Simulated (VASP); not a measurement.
Wanted: the native input for a VASP 6.6.1 run.

```
Task                   : single point
Functional             : PBE
Potentials or basis    : VASP PAW PBE potentials, release 64 (Rb_sv, W_sv)
Cutoff                 : 520 eV
k mesh                 : 4 × 4 × 4
Occupations            : gaussian, width 0.1 eV
Spin                   : no spin polarisation
Dipole correction      : no
Further INCAR settings : ALGO = Normal; EDIFF = 1e-06; NBANDS = 28
```

The structure of Rb3W lies in POSCAR:

```
Rb3W
1.0
    5.1423818350      0.0000000000      0.0000000000
    0.0000000000      5.1423818350      0.0000000000
    0.0000000000      0.0000000000      5.1423818350
Rb W
3 1
Direct
    0.0000000000      0.5000000000      0.5000000000
    0.5000000000      0.0000000000      0.5000000000
    0.5000000000      0.5000000000      0.0000000000
    0.0000000000      0.0000000000      0.0000000000
```

The input as run:

INCAR

```
SYSTEM = Rb3W
PREC = Accurate ; ENCUT = 520
EDIFF = 1E-6 ; ISMEAR = 0
SIGMA = 0.1 ; LREAL = .FALSE.
LASPH = .TRUE. ; NELM = 60
ALGO = Normal ; ISIF = 2
LWAVE = .FALSE. ; LCHARG = .FALSE.
GGA = PE ; NBANDS = 28
```

KPOINTS

```
Automatic mesh
0
G
  4 4 4
  0 0 0
```

Potentials or basis: VASP PAW PBE potentials, release 64 (Rb_sv, W_sv).

Launch:

```bash
$ cat potpaw_PBE.64/Rb_sv/POTCAR potpaw_PBE.64/W_sv/POTCAR > POTCAR
$ mpirun -np 1 vasp_std > vasp.out
```

Results of the run:

* Pressure: 4.1 GPa
* Band gap on the k mesh: zero (an odd number of electrons rules out a gap without spin polarisation)

Caveat: the cell stands under pressure; spin-orbit coupling is left out, which moves the levels of the heavy elements.

Run time: 38 s on 1 thread of Intel(R) Xeon(R) Platinum 8488C (Sapphire Rapids) (shared host), peak memory 0.25 GiB.
